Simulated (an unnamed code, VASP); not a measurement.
**Ni in VASP and in the unnamed code**

The input INCAR:

```
SYSTEM = Ni
PREC     = Accurate       ! precision mode
ENCUT    = 520            ! plane-wave cutoff, eV
EDIFF    = 1E-6           ! SCF threshold, eV
ISMEAR   = -1             ! smearing method
SIGMA    = 0.3            ! smearing width, eV
LREAL    = .FALSE.        ! projectors in reciprocal space
LASPH    = .TRUE.         ! aspherical terms in the spheres
NELM     = 150            ! most SCF steps
ALGO     = Normal         ! electronic algorithm
ISIF     = 2              ! what is computed and relaxed
LWAVE    = .FALSE.        ! write WAVECAR
LCHARG   = .FALSE.        ! write CHGCAR
ISPIN    = 2              ! spin polarisation
MAGMOM   = 0.607          ! initial moments
LORBIT   = 11             ! projections on sites
LMAXMIX  = 4              ! l up to which the mixer works
NBANDS   = 15             ! bands
```

Contents of KPOINTS:

```
regular mesh
0
G
  16 16 16
  0 0 0
```

Contents of POSCAR:

```
Ni
1.0
    0.0000000000      1.7124646296      1.7124646296
    1.7124646296      0.0000000000      1.7124646296
    1.7124646296      1.7124646296      0.0000000000
Ni
1
Direct
    0.0000000000      0.0000000000      0.0000000000
```

Input for the unnamed code:

```yaml
crystal:
  lattice:
    - [0.0, 1.7124646296, 1.7124646296]
    - [1.7124646296, 0.0, 1.7124646296]
    - [1.7124646296, 1.7124646296, 0.0]
  atoms:
    - { symbol: Ni, position: [0.0, 0.0, 0.0], spin: 0.607 }
hamiltonian:
  xc: lda
  pseudopotentials:
    kind: paw
    paw:
      Ni: "pseudopotentials/Ni.paw"
basis:
  ecutwfc: 420
  fft_grid_basis: typed
kpoints:
  mp_grid: { grid: [16, 16, 16], shift: [0, 0, 0] }
magnetization:
  spin_polarized: true
scf:
  occupations: { method: fermi_dirac, width: 0.3 }
  lower_state_search: "off"
output:
  stress: true
```

Alike in both runs: task single point; functional LDA; k mesh 16 × 16 × 16; occupations fermi-dirac, width 0.3 eV; collinear spin.

|  | VASP | unnamed code |
| --- | --- | --- |
| version | VASP 6.6.1 | unnamed code |
| potentials or method | VASP PAW LDA potentials, release 64 (Ni), cutoff 520 eV | plane waves (420 eV) with PAW, scalar-relativistic |
| valence electrons in the cell | 10 | 18 |

|  | VASP | unnamed code | unnamed code less VASP |
| --- | --- | --- | --- |
| pressure (GPa) | 2.0 | 2.0 | +0.05 |
| net moment per atom (μB) | 0.00 | 0.00 | 0.000 |

LDA's correlation is that of Perdew and Zunger in VASP and of Perdew and Wang (1992) in the unnamed code. VASP's potentials hold 10 valence electrons a cell and the unnamed code's 18, so a difference there can come from the potentials and not from the codes. The unnamed code's warnings: seeded moment not kept.

Run times:

|  | VASP | unnamed code |
| --- | --- | --- |
| wall time | not given | 3.1 s |
| run on | 1 core | 2 threads |
| processor | Intel Xeon Platinum 8488C (Sapphire Rapids) | Arm Neoverse V2 |
| launch command | `mpirun -np 1 vasp_std > vasp.out` | `dft run input.yaml --threads 2 --pin off --max-ram 5120MiB --backend cpu --events-out ev --progress --plain --runs-dir out` |

Each time is that of a single run on a host shared with other jobs, which can slow it. A run may also have computed things that aren't shown. The unnamed code was a development build. These times show the scale of the cost.
